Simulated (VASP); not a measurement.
# PbS (Fm-3m) in VASP: notebook

Runs on PbS. Level: LDA. Tasks: relaxation of cell and atoms, single point.

All numbers are computed with VASP 6.6.1; they aren't measurements. Logs are shortened: lines on timing, memory, paths and dates and some standing lists are left out, and cuts for length are marked.

## (1) The cell of the first run

The structure is cubic, space group Fm-3m (No. 225). The conventional cell has a = 5.931 Å, b = 5.931 Å, c = 5.931 Å, α = 90.00°, β = 90.00°, γ = 90.00°. Pb (site symmetry m-3m) has 6 S at 2.97 Å within 3.9 Å. S (site symmetry m-3m) has 6 Pb at 2.97 Å within 3.9 Å.

## (2) Relaxation of cell and atoms, LDA

INCAR

```
ALGO = Normal
EDIFF = 1E-7
EDIFFG = -0.002
ENCUT = 500
GGA = CA
GGA_COMPAT = F
IBRION = 2
ISIF = 3
ISMEAR = 0
LASPH = T
LCHARG = F
LREAL = F
LWAVE = F
NELM = 120
NELMIN = 4
NSW = 100
PREC = Accurate
SIGMA = 0.01
```

KPOINTS

```
k-points
0
Gamma
  10 10 10
```

POSCAR

```
PbS
1.0
    0.0000000000      2.9657500000      2.9657500000
    2.9657500000      0.0000000000      2.9657500000
    2.9657500000      2.9657500000      0.0000000000
Pb S
1 1
Direct
    0.0000000000      0.0000000000      0.0000000000
    0.5000000000      0.5000000000      0.5000000000
```

Potentials or basis: VASP PAW LDA potentials, release 64 (Pb_d, S).

On the command line:

```console
cat potpaw_LDA.64/Pb_d/POTCAR potpaw_LDA.64/S/POTCAR > POTCAR
mpirun -np 1 vasp_std > vasp.out
```

OUTCAR:

```text
EDIFF = 1E-7
   EDIFFG = -0.002
   ENCUT = 500
   GGA = CA
   IBRION = 2
   ISIF = 3
   ISMEAR = 0
   LASPH = T
   LREAL = F
   NELM = 120
   NELMIN = 4
   NSW = 100
   PREC = Accurate

 ion  position               nearest neighbor table
   1  0.000  0.000  0.000-   2 2.97   2 2.97   2 2.97   2 2.97   2 2.97   2 2.97
   2  0.500  0.500  0.500-   1 2.97   1 2.97   1 2.97   1 2.97   1 2.97   1 2.97

  LATTYP: Found a face centered cubic cell.
 ALAT       =     5.9315000000

  Lattice vectors:

 A1 = (   0.0000000000,   2.9657500000,   2.9657500000)
 A2 = (   2.9657500000,   0.0000000000,   2.9657500000)
 A3 = (   2.9657500000,   2.9657500000,   0.0000000000)

Analysis of symmetry for initial positions (statically):
=====================================================================
 Subroutine PRICEL returns:
 Original cell was already a primitive cell.

 Routine SETGRP: Setting up the symmetry group for a
 face centered cubic supercell.

 Subroutine GETGRP returns: Found 48 space group operations
 (whereof 48 operations were pure point group operations)
 out of a pool of 48 trial point group operations.

The static configuration has the point symmetry O_h .

Analysis of symmetry for dynamics (positions and initial velocities):
=====================================================================
 Subroutine PRICEL returns:
 Original cell was already a primitive cell.

 Routine SETGRP: Setting up the symmetry group for a
 face centered cubic supercell.

 Subroutine GETGRP returns: Found 48 space group operations
 (whereof 48 operations were pure point group operations)
 out of a pool of 48 trial point group operations.

The dynamic configuration has the point symmetry O_h .

 Subroutine INISYM returns: Found 48 space group operations
 (whereof 48 operations are pure point group operations),
 and found     1 'primitive' translations

----------------------------------------------------------------------------------------

                                     Primitive cell

  volume of cell :      52.1715

  direct lattice vectors                    reciprocal lattice vectors
     0.000000000  2.965750000  2.965750000    -0.168591419  0.168591419  0.168591419
     2.965750000  0.000000000  2.965750000     0.168591419 -0.168591419  0.168591419
     2.965750000  2.965750000  0.000000000     0.168591419  0.168591419 -0.168591419

  length of vectors
     4.194203873  4.194203873  4.194203873     0.292008903  0.292008903  0.292008903

  position of ions in fractional coordinates (direct lattice)
[... 118 lines left out ...]
--------------------------------------- Ionic step        1  -------------------------------------------

 number of electron      19.9999998 magnetization

 Free energy of the ion-electron system (eV)
  ---------------------------------------------------
  ext. energy  EPLUGINS =         0.00000000
  ---------------------------------------------------
  free energy    TOTEN  =        -9.98149390 eV

  energy without entropy =       -9.98149390  energy(sigma->0) =       -9.98149390

------------------------ aborting loop because EDIFF is reached ----------------------------------------

  FORCE on cell =-STRESS in cart. coord.  units (eV):
  Direction    XX          YY          ZZ          XY          YZ          ZX
  --------------------------------------------------------------------------------------
  -------------------------------------------------------------------------------------
  Total       -0.8255008     -0.8255008     -0.8255008      0.0000000     -0.0000000     -0.0000000
  in kB      -25.3509646    -25.3509646    -25.3509646      0.0000000     -0.0000000     -0.0000000
  external PRESSURE =     -25.3509646 kB  Pullay stress =       0.0000000 kB
[... 89 lines left out ...]
  FREE ENERGIE OF THE ION-ELECTRON SYSTEM (eV)
  ---------------------------------------------------
  free  energy   TOTEN  =        -9.9992435456 eV

  energy  without entropy=       -9.9992429572  energy(sigma->0) =       -9.99924325

[... ionic steps 4 to 15 ...]

--------------------------------------- Ionic step       16  -------------------------------------------

 number of electron      19.9999997 magnetization

------------------------ aborting loop because EDIFF is reached ----------------------------------------
[... 67 lines left out ...]
--------------------------------------- Ionic step       18  -------------------------------------------

 number of electron      19.9999997 magnetization

 Free energy of the ion-electron system (eV)
  ---------------------------------------------------
  ext. energy  EPLUGINS =         0.00000000
  ---------------------------------------------------
  free energy    TOTEN  =        -9.99924443 eV

  energy without entropy =       -9.99924391  energy(sigma->0) =       -9.99924417

 E-fermi :   6.2519     XC(G=0): -10.2249

 val. band max:        6.2307259656   @ k =   0.5000   0.0000   0.0000
 cond. band min:       6.2730146764   @ k =   0.5000   0.0000   0.0000
 fundamental gap:      0.0422887108
 Fermi energy:         6.2518703210

 k-point     1 :       0.0000    0.0000    0.0000
  band No.  band energies     occupation
      1     -10.6808      2.00000
      2     -10.6808      2.00000
      3     -10.6808      2.00000
      4     -10.6731      2.00000
      5     -10.6731      2.00000
      6      -7.7923      2.00000
      7       0.1748      2.00000
      8       3.7987      2.00000
      9       3.7987      2.00000
     10       3.7987      2.00000
     11      11.3715      0.00000
     12      11.3715      0.00000
     13      11.3715      0.00000
     14      12.7124      0.00000
[... 377 lines left out ...]
      1     -10.8063      2.00000
      2     -10.7018      2.00000
      3     -10.6549      2.00000
      4     -10.6254      2.00000
      5     -10.6208      2.00000
      6      -6.3793      2.00000
      7      -1.6057      2.00000
      8       2.2731      2.00000
      9       2.7780      2.00000
     10       3.0027      2.00000
     11       9.8261      0.00000
     12      10.2056      0.00000
     13      11.0880      0.00000
     14      11.5431      0.00000

 [... further k-points ...]

------------------------ aborting loop because EDIFF is reached ----------------------------------------

  FORCE on cell =-STRESS in cart. coord.  units (eV):
  Direction    XX          YY          ZZ          XY          YZ          ZX
  --------------------------------------------------------------------------------------
  -------------------------------------------------------------------------------------
  Total        0.0008709      0.0008709      0.0008709      0.0000000     -0.0000000     -0.0000000
  in kB        0.0279108      0.0279108      0.0279108      0.0000000     -0.0000000     -0.0000000
  external PRESSURE =       0.0279108 kB  Pullay stress =       0.0000000 kB
[... 17 lines left out ...]
  FREE ENERGIE OF THE ION-ELECTRON SYSTEM (eV)
  ---------------------------------------------------
  free  energy   TOTEN  =        -9.9992444274 eV

  energy  without entropy=       -9.9992439111  energy(sigma->0) =       -9.99924417

 reached required accuracy - stopping structural energy minimisation
```

OSZICAR:

```text
N       E                     dE             d eps       ncg     rms          rms(c)
DAV:   1     0.155794956163E+03    0.15579E+03   -0.96932E+03  1328   0.147E+03
DAV:   2     0.269250056742E+01   -0.15310E+03   -0.14927E+03  1370   0.355E+02
[... 116 lines left out ...]
  17 F= -.99992447E+01 E0= -.99992445E+01  d E =-.210630E-05
       N       E                     dE             d eps       ncg     rms          rms(c)
DAV:   1    -0.999926640586E+01   -0.21712E-04   -0.69064E-04  1628   0.499E-01    0.271E-02
DAV:   2    -0.999924732270E+01    0.19083E-04   -0.41433E-05  1616   0.122E-01    0.921E-03
DAV:   3    -0.999924441227E+01    0.29104E-05   -0.12689E-05  1628   0.664E-02    0.226E-03
DAV:   4    -0.999924442739E+01   -0.15114E-07   -0.30716E-07  1286   0.531E-03
  18 F= -.99992444E+01 E0= -.99992442E+01  d E =-.183719E-05
```

CONTCAR:

```text
PbS
   1.00000000000000
    -0.0000000000000000    2.9238571914377061    2.9238571914377061
     2.9238571914377061   -0.0000000000000000    2.9238571914377061
     2.9238571914377061    2.9238571914377061    0.0000000000000000
  Pb              S
     1     1
Direct
     0.0000000000000000    0.0000000000000000    0.0000000000000000
     0.5000000000000000    0.5000000000000000    0.5000000000000000

  0.00000000E+00  0.00000000E+00  0.00000000E+00
  0.00000000E+00  0.00000000E+00  0.00000000E+00
```

Run time: 2.1 min. Hardware: 1 thread of Intel Xeon 8481C, shared host; peak memory 0.18 GiB.

Results:

```yaml
Free_energy: -9.9992 eV
Relaxed_volume: 25.00 Å³/atom
Relaxed_cell: a = 4.135 Å, b = 4.135 Å, c = 4.135 Å, α = 60.00°, β = 60.00°, γ = 60.00°
Space_group_after_relaxing_to_0.1_Å: Fm-3m (No. 225)
Energy_gained_by_relaxing: 8.9 meV/atom
Ionic_steps: 18
Pressure_after_relaxing: 0.0 GPa
Band_gap_on_the_k_mesh: 0.04 eV
```

Step by step:
| step | energy change (eV) | largest force (eV/Å) | pressure (GPa) | volume (Å³) |
| --- | --- | --- | --- | --- |
| 1 | 0.0000 | 0.0000 | -2.54 | 52.17 |
| 2 | -0.0147 | 0.0000 | 1.10 | 49.12 |
| 3 | -0.0177 | 0.0000 | 0.02 | 49.98 |
| 4 | -0.0177 | 0.0000 | -0.03 | 50.03 |
| 5 | -0.0177 | 0.0000 | -0.03 | 50.03 |
| 6 | -0.0177 | 0.0000 | -0.03 | 50.03 |
| 7 | -0.0177 | 0.0000 | -0.03 | 50.03 |
| 8 | -0.0177 | 0.0000 | -0.03 | 50.03 |
| 9 | -0.0177 | 0.0000 | -0.03 | 50.03 |
| 10 | -0.0177 | 0.0000 | -0.03 | 50.03 |
| 11 | -0.0177 | 0.0000 | -0.03 | 50.03 |
| 12 | -0.0177 | 0.0000 | -0.03 | 50.03 |
| 13 | -0.0177 | 0.0000 | -0.03 | 50.02 |
| 14 | -0.0177 | 0.0000 | -0.03 | 50.02 |
| 15 | -0.0177 | 0.0000 | -0.03 | 50.02 |
| 16 | -0.0178 | 0.0000 | -0.02 | 50.02 |
| 17 | -0.0178 | 0.0000 | -0.01 | 50.01 |
| 18 | -0.0178 | 0.0000 | 0.00 | 49.99 |

Final structure:
```
Pb S
1.0
     0.00000    2.92386    2.92386
     2.92386    0.00000    2.92386
     2.92386    2.92386    0.00000
Pb S
1 1
Direct
  0.00000 0.00000 0.00000
  0.50000 0.50000 0.50000
```

Caveat: spin-orbit coupling is left out, which moves the levels of the heavy elements.

## (3) Single point, LDA

This run uses another cell than the first one, of 24.98 Å³/atom.

INCAR

```
PREC = Accurate
ENCUT = 500
EDIFF = 1E-6
ISMEAR = 0
SIGMA = 0.01
LREAL = False
LASPH = True
NELM = 120
ALGO = Normal
ISIF = 2
LWAVE = False
LCHARG = False
GGA = CA
NBANDS = 17
GGA_COMPAT = False
```

KPOINTS

```
regular mesh
0
Gamma
  10 10 10
```

POSCAR

```
PbS
1.0
    0.0000000000      2.9230646795      2.9230646795
    2.9230646795      0.0000000000      2.9230646795
    2.9230646795      2.9230646795      0.0000000000
Pb S
1 1
Direct
    0.0000000000      0.0000000000      0.0000000000
    0.5000000000      0.5000000000      0.5000000000
```

Potentials or basis: VASP PAW LDA potentials, release 64 (Pb_d, S).

On the command line:

```console
cat potpaw_LDA.64/Pb_d/POTCAR potpaw_LDA.64/S/POTCAR > POTCAR
mpirun -np 1 vasp_std > vasp.out
```

Run time: 32 s. Hardware: 1 thread of Intel Xeon 8481C, shared host; peak memory 0.17 GiB.

It converged, with:

* Free energy: -9.9982 eV
* Pressure: 0.1 GPa
* Band gap on the k mesh: 0.04 eV

Levels at points of the mesh, in eV from the valence-band top:
| k point | band 8 | band 9 | band 10 | band 11 | band 12 | band 13 |
| --- | --- | --- | --- | --- | --- | --- |
| (0.00, 0.00, 0.00) | -2.44 | -2.44 | -2.44 | 5.14 | 5.14 | 5.14 |
| (0.50, 0.00, 0.00) | -1.99 | -1.99 | 0.00 | 0.04 | 1.68 | 1.68 |
| (0.50, 0.50, 0.00) | -5.70 | -3.81 | -3.81 | 3.48 | 5.55 | 5.67 |

Caveat: spin-orbit coupling is left out, which moves the levels of the heavy elements.
